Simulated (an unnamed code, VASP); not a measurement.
## Two plane-wave programs on Fe4Ni4H

```xyz
9
Lattice="5.0253 0.0000 0.0000 0.0000 5.0253 0.0000 0.0000 0.0000 3.6746" Properties=species:S:1:pos:R:3 pbc="T T T"
Fe    0.0000    0.0000    0.0000
Fe    0.0000    2.5126    0.0000
Fe    2.5126    0.0000    0.0000
Fe    2.5126    2.5126    0.0000
Ni    1.2728    1.2728    1.8373
Ni    1.2728    3.7525    1.8373
Ni    3.7525    1.2728    1.8373
Ni    3.7525    3.7525    1.8373
H     0.0000    0.0000    1.8373
```

Alike in both runs: functional PBE; k mesh 4 × 4 × 6; occupations gaussian, width 0.1 eV; collinear spin.

The unnamed code relaxed the structure, and its values are those at the end. VASP's run is a single point on that final structure, the one shown.

|  | VASP | unnamed code |
| --- | --- | --- |
| version | VASP 6.6.1 | unnamed code |
| potentials or method | VASP PAW PBE potentials, release 64 (Fe, Ni, H) | scalar-relativistic, plane waves, PAW |
| plane-wave cutoff (eV) | 520 | 420 |
| valence electrons in the cell | 73 | 137 |

|  | VASP | unnamed code | unnamed code less VASP |
| --- | --- | --- | --- |
| gap on the k mesh at the Fermi level (eV) | none | none | - |
| pressure (GPa) | -0.1 | 0.0 | +0.04 |
| rms of the force components (eV/Å) | 0.004 | 0.001 | -0.0031 |
| net moment per atom (μB) | 1.44 | 1.44 | +0.001 |
| size of the moment on the site where the two differ most (μB) | 2.48 | 2.25 | -0.233 |

Site moments also hang on the region over which each program counts them. A gap of «none» marks a metal or a gap that the smearing closes. The functional is the same, so the differences come from potentials, cutoffs and numerics. VASP's potentials hold 73 valence electrons a cell and the unnamed code's 137, so a difference there can come from the potentials and not from the codes.

How long it took:

- unnamed code: 124 s of wall time on 2 threads of an Arm Neoverse V1, started by `dft run input.yaml --threads 2 --pin off --max-ram 5120MiB --backend cpu --events-out ev --progress --plain --runs-dir out`.

Each run was timed once on a host shared with other jobs, which can slow it. The unnamed code's time covers its whole relaxation, of 5 steps. The unnamed code was a development build.
